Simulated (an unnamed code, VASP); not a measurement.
## One calculation of TiO2, two programs

```
Ti O
1.0
     3.36712    0.00000    0.00000
     0.00000    3.36712    0.00000
     0.00000    0.00000    5.20532
Ti O
2 4
Direct
  0.50000 0.50000 0.50000
  0.00000 0.00000 0.00000
  0.00000 0.50000 0.66265
  0.50000 0.00000 0.83735
  0.50000 0.00000 0.33735
  0.00000 0.50000 0.16265
```

Alike in both runs: functional r2SCAN; k mesh 8 × 8 × 6; occupations gaussian, width 0.02 eV; no spin polarisation.

The unnamed code relaxed the structure, and its values are those at the end. VASP's run is a single point on that final structure, the one shown.

|  | VASP | unnamed code |
| --- | --- | --- |
| version | VASP 6.6.1 | unnamed code |
| potentials or method | VASP PAW PBE potentials, release 64 (Ti_sv, O) | scalar-relativistic, plane waves, PAW |
| plane-wave cutoff (eV) | 520 | 500 |
| valence electrons in the cell | 48 | 48 |

```tsv
	VASP	unnamed code	unnamed code less VASP
gap on the k mesh at the Fermi level (eV)	2.95	2.94	-0.016
least direct gap on the mesh (eV)	2.98	2.97	-0.016
pressure (GPa)	1.5	0.0	-1.51
rms of the force components (eV/Å)	0.046	0.000	-0.0459
```

VASP's potentials were made for PBE, not for r2SCAN.

Run times:

|  | unnamed code | VASP |
| --- | --- | --- |
| wall time | 13 s | not given |
| run on | 1 thread | 1 core |
| processor | Intel Xeon 6975P-C (Granite Rapids) | AMD EPYC 7R43 (Zen 3) |
| launch command | `dft run input.yaml --threads 1 --pin off --max-ram 2560MiB --backend cpu --events-out ev --progress --plain --runs-dir out` | `mpirun -np 1 vasp_std > vasp.out` |

Each run was timed once on a shared host, so it is rough. The unnamed code's time covers its whole relaxation, of 2 steps. The unnamed code was a development build. These times show the scale of the cost.
